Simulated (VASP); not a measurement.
# CF4 in VASP: single point with PBE+D3(BJ)

Aim: the single point of CF4 with PBE+D3(BJ).

Program: VASP 6.6.1. These are calculated values, not measurements. Logs are shortened: lines on timing, memory, paths and dates and some standing lists are left out, and cuts for length are marked.

### 1 The cell of the first run

The cell holds a disordered packing, 30 atoms: a = 8.273 Å, b = 8.524 Å, c = 8.173 Å, α = 90.00°, β = 90.00°, γ = 90.00°.

### 2 Single point, PBE+D3(BJ)

Input file INCAR:

```
PREC = Accurate
ENCUT = 520
EDIFF = 1E-6
ISMEAR = -1
SIGMA = 0.02
LREAL = False
LASPH = True
NELM = 120
ALGO = Normal
ISIF = 2
LWAVE = False
LCHARG = False
GGA = PE
IVDW = 12
NBANDS = 117
GGA_COMPAT = False
```

Input file KPOINTS:

```
regular mesh
0
Gamma
  1 1 1
```

Input file POSCAR:

```
CF4
1.0
    8.2730080000      0.0000000000      0.0000000000
    0.0000000000      8.5241340000      0.0000000000
    0.0000000000      0.0000000000      8.1731210000
C F
6 24
Direct
    0.2756192185      0.3114920530     -0.0251923347
    0.6506581403      0.7525221917      0.9255705379
   -0.0007373376      0.6404052306      0.3466240130
    0.8995035421      0.1227808010      0.5920137485
    0.4483133583     -0.0534717075      0.3094533900
    0.5555657628      0.4615835462      0.5228235334
    0.3818804478      0.4230811013     -0.0086258358
    0.2446510387      0.2457258415      0.1216059324
    0.1359481340      0.3680373866     -0.0781708725
    0.3386192785      0.1965243625     -0.1191588868
    0.6954665099      0.8931933731      0.9837001067
    0.4997094165      0.7578013203      0.8871029806
    0.7303026904      0.7370954046      0.7824183687
    0.6856272833      0.6299056303      1.0155728760
   -0.0160280275      0.4870641405      0.3972166814
   -0.1425237350      0.7160492784      0.3585411252
    0.1178289686      0.7068635946      0.4527646171
    0.0824125880      0.6463061233      0.2034106677
    1.0307375504      0.1775546935      0.6578025702
    0.8578379230      0.2061323766      0.4672633624
    0.9178644575     -0.0345137700      0.5357316991
    0.7782779855      0.1266521620      0.6964781263
    0.3725247214      0.0226064020      0.4243788878
    0.5857966051     -0.1048083008      0.3750219775
    0.3699621710     -0.1654126976      0.2387337713
    0.4839110515      0.0501751850      0.1827820731
    0.6029245953      0.4432591041      0.3650013257
    0.4960469034      0.6113113661      0.5256131654
    0.4358753189      0.3480236233      0.5569475846
    0.6773594320      0.4503096737      0.6196164232
```

Potentials or basis: VASP PAW PBE potentials, release 64 (C, F).

The run is started by

```console
$ cat potpaw_PBE.64/C/POTCAR potpaw_PBE.64/F/POTCAR > POTCAR
$ mpirun -np 1 vasp_gam > vasp.out
```

OUTCAR:

```text
PREC = Accurate
   ENCUT = 520
   EDIFF = 1E-6
   ISMEAR = -1
   LREAL = False
   LASPH = True
   NELM = 120
   ISIF = 2
   GGA = PE
   IVDW = 12
 IVDW          = 12

 ion  position               nearest neighbor table
   1  0.276  0.311  0.975-   7 1.30   9 1.32   8 1.35  10 1.35
   2  0.651  0.753  0.926-  12 1.29  14 1.31  11 1.34  13 1.35
   3  0.999  0.640  0.347-  16 1.34  18 1.36  15 1.38  17 1.43
   4  0.900  0.123  0.592-  20 1.29  19 1.30  22 1.32  21 1.43
   5  0.448  0.947  0.309-  25 1.29  23 1.30  24 1.33  26 1.39
   6  0.556  0.462  0.523-  30 1.28  27 1.36  28 1.37  29 1.41
   7  0.382  0.423  0.991-   1 1.30
   8  0.245  0.246  0.122-   1 1.35
   9  0.136  0.368  0.922-   1 1.32
  10  0.339  0.197  0.881-   1 1.35
  11  0.695  0.893  0.984-   2 1.34
  12  0.500  0.758  0.887-   2 1.29
[... 16 lines left out ...]
  29  0.436  0.348  0.557-   6 1.41
  30  0.677  0.450  0.620-   6 1.28

  LATTYP: Found a simple orthorhombic cell.
 ALAT       =     8.1731210000
 B/A-ratio  =     1.0122214023
 C/A-ratio  =     1.0429472413

  Lattice vectors:

 A1 = (   0.0000000000,   0.0000000000,   8.1731210000)
 A2 = (   8.2730080000,   0.0000000000,   0.0000000000)
 A3 = (   0.0000000000,   8.5241340000,   0.0000000000)

Analysis of symmetry for initial positions (statically):
=====================================================================
 Subroutine PRICEL returns:
 Original cell was already a primitive cell.

 Routine SETGRP: Setting up the symmetry group for a
 simple orthorhombic supercell.

 Subroutine GETGRP returns: Found  1 space group operations
 (whereof  1 operations were pure point group operations)
 out of a pool of  8 trial point group operations.

The static configuration has the point symmetry C_1 .

Analysis of symmetry for dynamics (positions and initial velocities):
=====================================================================
 Subroutine PRICEL returns:
 Original cell was already a primitive cell.

 Routine SETGRP: Setting up the symmetry group for a
 simple orthorhombic supercell.

 Subroutine GETGRP returns: Found  1 space group operations
 (whereof  1 operations were pure point group operations)
 out of a pool of  8 trial point group operations.

The dynamic configuration has the point symmetry C_1 .

[... 130 lines left out ...]
   EDIFF  = 0.1E-05   stopping-criterion for ELM
   LREAL  =      F    real-space projection
   EDIFFG = 0.1E-04   stopping-criterion for IOM
   NSW    =      0    number of steps for IOM
   IBRION =     -1    ionic relax: 0-MD 1-quasi-New 2-CG
   NFREE  =      0    steps in history (QN), initial steepest desc. (CG)
   ISIF   =      2    stress and relaxation
   ISYM   =      2    0-nonsym 1-usesym 2-fastsym
   POTIM  = 0.5000    time-step for ionic-motion
   TEBEG  =    0.0;   TEEND  =   0.0 temperature during run
   PSTRESS=    0.0 pullay stress
   NELECT =     192.0000    total number of electrons
   NUPDOWN=      -1.0000    fix difference up-down
   EMIN   =  10.00;   EMAX   =-10.00  energy-range for DOS
   EFERMI =   0.00;   METHOD = LEGACY
   ISMEAR =    -1;   SIGMA  =   0.02  broadening in eV -4-tet -1-fermi 0-gaus
   EFERMI_NEDOS =   21; number of points for ismear=-14 and -15
   IALGO  =     38    algorithm
   IMIX   =      4    mixing-type and parameters
     AMIX     =   0.40;   BMIX     =  1.00
     AMIX_MAG =   1.60;   BMIX_MAG =  1.00
  volume/ion in A,a.u.               =      19.21       129.65
  Fermi-wavevector in a.u.,A,eV,Ry     =   1.134858  2.144570 17.522967  1.287902
  Thomas-Fermi vector in A             =   2.271562
   LORBIT       =      0    0 simple, 1 ext, 2 COOP (PROOUT), +10 PAW based schemes
   GGA     = PE    functional components
   LHFCALC =     F    Hartree Fock is set to
   AEXX    =    0.0000 exact exchange contribution
   IVDW    =    12    specifies the selected vdW correction
   LEPSILON=     F    determine dielectric tensor
   LRPA    =     F    only Hartree local field effects (RPA)
 non-spin polarized calculation
  energy-cutoff  :      520.00
  volume of cell :      576.37
 maximum number of plane-waves:      7746
 NGX is ok and might be reduce to    64
   NGX = 31   NGY = 31   NGZ = 31

 number of electron     192.0000057 magnetization

 Free energy of the ion-electron system (eV)
  ---------------------------------------------------
  ext. energy  EPLUGINS =         0.00000000
  ---------------------------------------------------
  free energy    TOTEN  =      -152.07552253 eV

  energy without entropy =     -152.07552253  energy(sigma->0) =     -152.07552253

 E-fermi :  -5.5765     XC(G=0):  -6.3668

 val. band max:       -6.1678626358   @ k =   0.0000   0.0000   0.0000
 cond. band min:       2.1289311727   @ k =   0.0000   0.0000   0.0000
 fundamental gap:      8.2967938085
 Fermi energy:        -5.5764578495

 k-point     1 :       0.0000    0.0000    0.0000
  band No.  band energies     occupation
      1     -31.4284      2.00000
      2     -31.4121      2.00000
      3     -31.2852      2.00000
      4     -31.1773      2.00000
      5     -31.1254      2.00000
      6     -30.5418      2.00000
[... 100 lines left out ...]
    107       5.3074      0.00000
    108       5.3777      0.00000
 [bands above 108 left out]

------------------------ aborting loop because EDIFF is reached ----------------------------------------

 Edisp (eV)   -0.84280

 E8    (eV) :    -0.1929

  FORCE on cell =-STRESS in cart. coord.  units (eV):
  Direction    XX          YY          ZZ          XY          YZ          ZX
  --------------------------------------------------------------------------------------
  -------------------------------------------------------------------------------------
  Total       6.76540    -0.83928     8.03762    -0.84360     0.24913     2.54760
  in kB      18.80625    -2.33300    22.34275    -2.34501     0.69251     7.08175
  external pressure =       12.94 kB  Pullay stress =        0.00 kB

 VOLUME and BASIS-vectors are now :
 -----------------------------------------------------------------------------
  energy-cutoff  :      520.00
  volume of cell :      576.37
      direct lattice vectors                 reciprocal lattice vectors
     8.273008000  0.000000000  0.000000000     0.120875019  0.000000000  0.000000000
     0.000000000  8.524134000  0.000000000     0.000000000  0.117313970  0.000000000
     0.000000000  0.000000000  8.173121000     0.000000000  0.000000000  0.122352281

 POSITION                                       TOTAL-FORCE (eV/Angst)
 -----------------------------------------------------------------------------------
      2.28020      2.65520      7.96722        -0.331767     -1.741202      1.010450
      5.38290      6.41460      7.56480         1.580682      1.072334     -2.129198
      8.26691      5.45890      2.83300         3.001071     -0.345393      1.987548
      7.44160      1.04660      4.83860        -0.724609     -2.717522     -0.607614
      3.70890      8.06833      2.52920         2.031630      1.978209     -1.483605
      4.59620      3.93460      4.27310        -2.243334      0.324481     -2.254363
[... 22 lines left out ...]
      3.60600      2.96660      4.55200         1.407736      1.656064     -0.116050
      5.60380      3.83850      5.06420         1.093101     -0.470972      1.430468
 -----------------------------------------------------------------------------------
    total drift:                               -0.000363     -0.000001     -0.000884

  FREE ENERGIE OF THE ION-ELECTRON SYSTEM (eV)
  ---------------------------------------------------
  free  energy   TOTEN  =      -152.9183259216 eV

  energy  without entropy=     -152.9183259216  energy(sigma->0) =     -152.91832592
```

It took 2.6 min on 1 thread of Intel Xeon 8481C, shared host; peak memory 0.58 GiB.

What came out:

```yaml
Free_energy: -152.9183 eV
Pressure: 1.3 GPa
Largest_force: 3.616 eV/Å
Dispersion_energy_per_atom: -0.028 eV
```

Forces in eV/Å, atoms in the order of the input:
```
C   -0.332 -1.741  1.010
C    1.581  1.072 -2.129
C    3.001 -0.345  1.988
C   -0.725 -2.718 -0.608
C    2.032  1.978 -1.484
C   -2.243  0.324 -2.254
F    1.104  1.397  0.007
F   -0.100  0.006  0.613
F   -0.462  0.259 -1.004
F   -0.372  0.242 -0.610
F    0.298 -0.150  1.200
F   -2.968 -0.129  0.194
F    0.984 -0.318 -0.768
F    0.242 -0.469  1.465
F   -0.370  1.234 -0.777
F    1.168 -0.625 -0.775
F   -1.843 -0.292 -0.273
F   -1.852 -0.125 -0.280
F    1.565  0.034  0.682
F   -0.306  1.300 -2.345
F    0.256  1.707  0.971
F   -0.783 -0.383  1.348
F   -1.542  0.521  0.924
F    0.814 -0.492  0.021
F   -1.470 -1.865 -0.150
F    0.245 -0.064  0.803
F    0.024 -0.697  0.118
F   -0.446 -0.848  0.799
F    1.408  1.656 -0.116
F    1.093 -0.471  1.430
```

Stress tensor (GPa, compression positive):
```
 1.88 -0.23  0.71
-0.23 -0.23  0.07
 0.71  0.07  2.23
```

Caveat: the k points lie up to 0.77 Å⁻¹ apart; the atoms stand as in a frame of molecular dynamics.
